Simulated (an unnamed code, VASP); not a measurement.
**Al5GaAs6: VASP beside the unnamed code**

```xyz
12
Lattice="4.0542 0.0000 0.0000 0.0000 12.1581 0.0000 0.0000 0.0000 5.7293" Properties=species:S:1:pos:R:3 pbc="T T T"
Al    0.0000   10.1286    5.7294
Al    0.0000    2.0295    5.7294
Al    2.0271    4.0542    2.8639
Al    0.0000    6.0790    5.7293
Al    2.0271    8.1039    2.8639
Ga    2.0271    0.0000    2.8652
As    2.0271   10.1249    4.3013
As    0.0000    0.0000    1.4220
As    2.0271    2.0331    4.3013
As    0.0000    4.0545    1.4330
As    2.0271    6.0790    4.2984
As    0.0000    8.1036    1.4330
```

Alike in both runs: functional PBE; k mesh 8 × 4 × 6; occupations gaussian, width 0.02 eV; no spin polarisation.

The unnamed code relaxed the structure, and its values are those at the end. VASP's run is a single point on that final structure, the one shown.

|  | VASP | unnamed code |
| --- | --- | --- |
| version | VASP 6.6.1 | unnamed code |
| potentials or method | VASP PAW PBE potentials, release 64 (Al, Ga_d, As) | scalar-relativistic, plane waves, PAW |
| plane-wave cutoff (eV) | 520 | 420 |
| valence electrons in the cell | 58 | 118 |

```csv
,VASP,unnamed code,unnamed code less VASP
gap on the k mesh at the Fermi level (eV),1.43,1.43,-0.002
least direct gap on the mesh (eV),1.43,1.43,-0.002
pressure (GPa),0.2,0.0,-0.16
```

VASP's potentials hold 58 valence electrons a cell and the unnamed code's 118, so a difference there can come from the potentials and not from the codes.

Cost of the runs:

|  | VASP | unnamed code |
| --- | --- | --- |
| wall time | not given | 9.6 min |
| run on | 1 core | 1 thread |
| processor | Intel Xeon Platinum 8488C (Sapphire Rapids) | Arm Neoverse V2 |
| launch command | `mpirun -np 1 vasp_std > vasp.out` | `dft run input.yaml --threads 1 --pin off --max-ram 2560MiB --backend cpu --events-out ev --progress --plain --runs-dir out` |

Each run was timed once on a host shared with other jobs, which can slow it. The unnamed code's time covers its whole relaxation, of 4 steps. The unnamed code was a development build. These times show the scale of the cost.
